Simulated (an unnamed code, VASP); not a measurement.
# One calculation of SeS, two programs

The input INCAR:

```
SYSTEM = SeS
ALGO     = Normal         ! electronic algorithm
EDIFF    = 1E-6           ! SCF threshold, eV
EDIFFG   = -0.04          ! ionic threshold
ENCUT    = 600            ! plane-wave cutoff, eV
GGA      = PE             ! functional
IBRION   = 2              ! ionic algorithm
ISIF     = 3              ! what is computed and relaxed
ISMEAR   = 0              ! smearing method
LASPH    = .TRUE.         ! aspherical terms in the spheres
LCHARG   = .FALSE.        ! write CHGCAR
LREAL    = .FALSE.        ! projectors in reciprocal space
LWAVE    = .FALSE.        ! write WAVECAR
NELM     = 60             ! most SCF steps
NSW      = 90             ! ionic steps
PREC     = Accurate       ! precision mode
SIGMA    = 0.1            ! smearing width, eV
```

File KPOINTS:

```
k-points
0
G
  4 4 4
  0 0 0
```

File POSCAR:

```
SeS
1.0
    3.5431105096     -2.4775648733      0.0000000000
    3.5431105096      2.4775648733      0.0000000000
   -0.9933249917      0.0000000000      5.5774511392
Se S
2 2
Direct
    0.5834427822      0.7498905511      0.2456523886
    0.2501094489      0.4165572178      0.7543476114
    0.9264855283      0.4068478051      0.2598188616
    0.5931521949      0.0735144717      0.7401811384
```

Input for the unnamed code:

```yaml
crystal:
  lattice:
    - [3.5431105096, -2.4775648733, 0.0]
    - [3.5431105096, 2.4775648733, 0.0]
    - [-0.9933249917, 0.0, 5.5774511392]
  atoms:
    - { symbol: Se, position: [0.5834427822, 0.7498905511, 0.2456523886] }
    - { symbol: Se, position: [0.2501094489, 0.4165572178, 0.7543476114] }
    - { symbol: S, position: [0.9264855283, 0.4068478051, 0.2598188616] }
    - { symbol: S, position: [0.5931521949, 0.0735144717, 0.7401811384] }
basis:
  ecutwfc: 420
kpoints:
  mp_grid: { grid: [4, 4, 4] }
hamiltonian:
  xc: pbe
scf:
  occupations: { method: gaussian, width: 0.1 }
  lower_state_search: "off"
output:
  forces: true
  stress: true
  eigenvalues: true
relax:
  adjacent_minimum: "off"
  f_tol: 0.04
  max_steps: 70
  cell: { stress_tol: 0.4 }
```

Alike in both runs: task relaxation of cell and atoms; functional PBE; k mesh 4 × 4 × 4; occupations gaussian, width 0.1 eV; no spin polarisation.

|  | VASP | unnamed code |
| --- | --- | --- |
| version | VASP 6.6.1 | unnamed code |
| potentials or method | VASP PAW PBE potentials, release 64 (Se, S), cutoff 600 eV | scalar-relativistic, plane waves, PAW |
| valence electrons in the cell | 24 | 44 |

The unnamed code gave:

* relaxed volume (Å³/atom): 37.95
* relaxed cell length with the largest relative difference (Å): 5.485

What did VASP give for the same quantities?

Relaxed volume (Å³/atom): 29.05; relaxed cell length with the largest relative difference (Å): 5.050.

One of these differences is far larger than is usual between the two programs; its cause wasn't traced. VASP's potentials hold 24 valence electrons a cell and the unnamed code's 44, so a difference there can come from the potentials and not from the codes.

The k mesh is coarse, so the values compare programs but aren't converged. Noted on VASP's run: the volume moved by over 15 %.
